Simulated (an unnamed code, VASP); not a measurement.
## One calculation of Zr2C, two programs

```
CELL_PARAMETERS angstrom
1.66844 0.96327 5.38216
-1.66844 0.96327 5.38216
0.00000 -1.92655 5.38216
ATOMIC_POSITIONS crystal
Zr 0.24436 0.24436 0.24436
Zr 0.75564 0.75564 0.75564
C 0.50000 0.50000 0.50000
```

Alike in both runs: functional PBE; k mesh 15 × 15 × 15; occupations gaussian, width 0.1 eV; no spin polarisation.

The unnamed code relaxed the structure, and its values are those at the end. VASP's run is a single point on that final structure, the one shown.

|  | VASP | unnamed code |
| --- | --- | --- |
| version | VASP 6.6.1 | unnamed code |
| potentials or method | VASP PAW PBE potentials, release 64 (Zr_sv, C) | scalar-relativistic, plane waves, PAW |
| plane-wave cutoff (eV) | 520 | 420 |
| valence electrons in the cell | 28 | 28 |

The unnamed code gave:

* gap on the k mesh at the Fermi level (eV): none
* pressure (GPa): 0.0
* rms of the force components (eV/Å): 0.001

Problem. Estimate VASP's values.

Solution. gap on the k mesh at the Fermi level (eV): none; pressure (GPa): 0.1; rms of the force components (eV/Å): 0.009.

A gap of «none» marks a metal or a gap that the smearing closes.

Run times:

- unnamed code: 82 s of wall time on 1 thread (processor not recorded), started by `dft run input.yaml --threads 1 --pin off --max-ram 1331MiB --backend cpu --events-out ev --progress --plain --runs-dir out`.

Each run was timed once on a host shared with other jobs, which can slow it. The unnamed code's time covers its whole relaxation, of 5 steps. The unnamed code was a development build. These times show the scale of the cost.
